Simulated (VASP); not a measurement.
**CsBr: single point with PBE**

The system is CsBr.

```
Cs Br
1.0
     4.26716    0.00000    0.00000
     0.00000    4.26716    0.00000
     0.00000    0.00000    4.26716
Cs Br
1 1
Direct
  0.00000 0.00000 0.00000
  0.50000 0.50000 0.50000
```

This cell differs from its parent crystal: volume scaled by 0.96.

| Quantity | Value |
| --- | --- |
| Program | VASP 6.6.1 |
| Task | single point |
| Functional | PBE |
| Potentials or basis | VASP PAW PBE potentials, release 64 (Cs_sv, Br) |
| Cutoff | 500 eV |
| k mesh | 6 × 6 × 6 |
| Occupations | fermi-dirac, width 0.05 eV |
| Spin | no spin polarisation |

```yaml
Pressure: 1.3 GPa
Band_gap_on_the_k_mesh: 4.57 eV, direct
```

Levels at points of the mesh, in eV from the valence-band top:
| k point | band 5 | band 6 | band 7 | band 8 | band 9 | band 10 | band 11 | band 12 |
| --- | --- | --- | --- | --- | --- | --- | --- | --- |
| (0.00, 0.00, 0.00) | -6.35 | 0.00 | 0.00 | 0.00 | 4.57 | 4.90 | 4.90 | 9.16 |
| (0.50, 0.00, 0.00) | -6.24 | -1.36 | -0.22 | -0.22 | 5.93 | 7.37 | 7.85 | 8.32 |
| (0.50, 0.50, 0.00) | -6.17 | -0.58 | -0.58 | -0.01 | 5.27 | 5.51 | 7.24 | 7.24 |
| (0.50, 0.50, 0.50) | -6.77 | -1.22 | -1.22 | -1.22 | 8.39 | 8.39 | 8.39 | 9.25 |

Run time: 12 s on 1 thread of AMD EPYC 9R45 96-Core Processor (Zen 5), with other jobs on the host, peak memory 0.15 GiB.

Caveat: spin-orbit coupling is left out, which moves the levels of the heavy elements.
